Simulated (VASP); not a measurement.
Input of a VASP 6.6.1 run:

Contents of INCAR:

```
SYSTEM = ZrTaTe4
ALGO = Normal
EDIFF = 1E-6
ENCUT = 500
GGA = CA
GGA_COMPAT = .FALSE.
ISIF = 2
ISMEAR = 0
ISPIN = 2
LASPH = .TRUE.
LCHARG = .FALSE.
LDAU = .TRUE.
LDAUJ = 0 0 0
LDAUL = 2 -1 -1
LDAUPRINT = 1
LDAUTYPE = 2
LDAUU = 1 0 0
LMAXMIX = 4
LORBIT = 11
LREAL = .FALSE.
LWAVE = .FALSE.
MAGMOM = 0 0 0 0 0 0
NBANDS = 36
NELM = 200
PREC = Accurate
SIGMA = 0.05
```

File KPOINTS:

```
k-points
0
G
  6 6 2
  0 0 0
```

Contents of POSCAR:

```
ZrTaTe4
1.0
    3.8325258200      0.0000000000      0.0000000000
   -1.9162629100      3.3190647200      0.0000000000
    0.0000000000      0.0000000000     14.5082059000
Ta Te Zr
1 4 1
Direct
    0.0000000000      0.0000000000      0.0000000000
    0.3333333333      0.6666666667      0.8780300000
    0.3333333333      0.6666666667      0.3713200000
    0.6666666667      0.3333333333      0.6286800000
    0.6666666667      0.3333333333      0.1219700000
    0.0000000000      0.0000000000      0.5000000000
```

Potentials or basis: VASP PAW LDA potentials, release 64 (Ta_pv, Te, Zr_sv).

The run is started by

```console
$ cat potpaw_LDA.64/Ta_pv/POTCAR potpaw_LDA.64/Te/POTCAR potpaw_LDA.64/Zr_sv/POTCAR > POTCAR
$ mpirun -np 1 vasp_std > vasp.out
```

**Question.** Estimate the net moment.

**Answer.** 0.00 μB per cell.

**Question.** Estimate the pressure.

**Answer.** -4.2 GPa.

**Question.** What does it give for the largest force?

**Answer.** 0.402 eV/Å.

Stress tensor (GPa, compression positive):
```
-3.92  0.00  0.00
 0.00 -3.92  0.00
 0.00  0.00 -4.64
```

Caveat: the cell stands under tension; no moment was typed at the start, so none could form; the U is typed as a test and isn't derived for this compound.

Run time: the LDA+U single point behind this (6 atoms in its input) took 3.1 min of wall time on one MPI rank of virtual AMD Turin. The host was shared, so the time is rough.
